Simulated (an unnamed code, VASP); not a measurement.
One calculation of Si, two programs

File POSCAR:

```
Si
1.0
   -3.3236145463      3.3236145463      3.3236145463
    3.3236145463     -3.3236145463      3.3236145463
    3.3236145463      3.3236145463     -3.3236145463
Si
8
Direct
    0.2159737810      0.1957605773      0.1938094071
    0.5220496652      0.0016718975      0.3060601992
    0.3004119679      0.5018116196      0.0000000000
    0.0221892157      0.3057394686      0.5001645640
    0.7840262190      0.8042394227      0.8061905929
    0.4779503348     -0.0016718975      0.6939398008
    0.6995880321      0.4981883804      0.0000000000
   -0.0221892157      0.6942605314      0.4998354360
```

The input INCAR.step1:

```
SYSTEM = Si
  ALGO = Normal
  EDIFF = 1E-4
  ENCUT = 520
  GGA = PE
  ISMEAR = 0
  KPAR = 4
  LASPH = .True.
  LCHARG = .False.
  LREAL = .False.
  LWAVE = .True.
  NBANDS = 26
  NELM = 60
  PREC = Accurate
  SIGMA = 0.15
```

INCAR.step2

```
SYSTEM = Si
  ALGO = Normal
  EDIFF = 1E-7
  ENCUT = 520
  ISIF = 2
  ISMEAR = 0
  ISTART = 1
  KPAR = 4
  LASPH = .True.
  LCHARG = .False.
  LMIXTAU = .True.
  LREAL = .False.
  LWAVE = .False.
  METAGGA = R2SCAN
  NBANDS = 26
  NELM = 60
  PREC = Accurate
  SIGMA = 0.15
```

File KPOINTS:

```
k-points
0
Gamma
  8 8 8
  0 0 0
```

Input for the unnamed code:

```yaml
crystal:
  lattice:
    - [-3.3236145463, 3.3236145463, 3.3236145463]
    - [3.3236145463, -3.3236145463, 3.3236145463]
    - [3.3236145463, 3.3236145463, -3.3236145463]
  atoms:
    - { symbol: Si, position: [0.215973781, 0.1957605773, 0.1938094071] }
    - { symbol: Si, position: [0.5220496652, 0.0016718975, 0.3060601992] }
    - { symbol: Si, position: [0.3004119679, 0.5018116196, 0.0] }
    - { symbol: Si, position: [0.0221892157, 0.3057394686, 0.500164564] }
    - { symbol: Si, position: [0.784026219, 0.8042394227, 0.8061905929] }
    - { symbol: Si, position: [0.4779503348, -0.0016718975, 0.6939398008] }
    - { symbol: Si, position: [0.6995880321, 0.4981883804, 0.0] }
    - { symbol: Si, position: [-0.0221892157, 0.6942605314, 0.499835436] }
basis:
  ecutwfc: 500
kpoints:
  mp_grid: { grid: [8, 8, 8] }
hamiltonian:
  xc: r2scan
scf:
  occupations: { method: gaussian, width: 0.15 }
output:
  forces: true
  stress: true
  eigenvalues: true
```

Change from the starting cell: mode 4 (173.4 1/cm) frozen in, largest displacement +0.120 Å.

Alike in both runs: task single point; functional r2SCAN; k mesh 8 × 8 × 8; occupations gaussian, width 0.15 eV; no spin polarisation.

```csv
,VASP,unnamed code
version,VASP 6.6.1,unnamed code
potentials or method,"VASP PAW PBE potentials, release 64 (Si)","scalar-relativistic, plane waves, PAW"
plane-wave cutoff (eV),520,500
valence electrons in the cell,32,32
```

```tsv
	VASP	unnamed code	unnamed code less VASP
gap on the k mesh at the Fermi level (eV)	none	none	-
pressure (GPa)	-0.5	-0.2	+0.22
traceless stress, the component that is largest in VASP (GPa)	0.51	0.51	-0.003
rms of the force components (eV/Å)	0.191	0.188	-0.0029
```

VASP's potentials were made for PBE, not for r2SCAN. Atom by atom the forces differ by 0.006 eV/Å (rms over components). A gap of «none» marks a metal or a gap that the smearing closes.

Time and hardware:

- unnamed code: 23 s of wall time on 2 threads of an Intel Xeon 6975P-C (Granite Rapids), started by `dft run input.yaml --threads 2 --pin off --max-ram 5120MiB --backend cpu --events-out ev --progress --plain --runs-dir out`.

Each run was timed once on a shared host, so it is rough. A run may also have computed things that aren't shown. The unnamed code was a development build. These times show the scale of the cost.
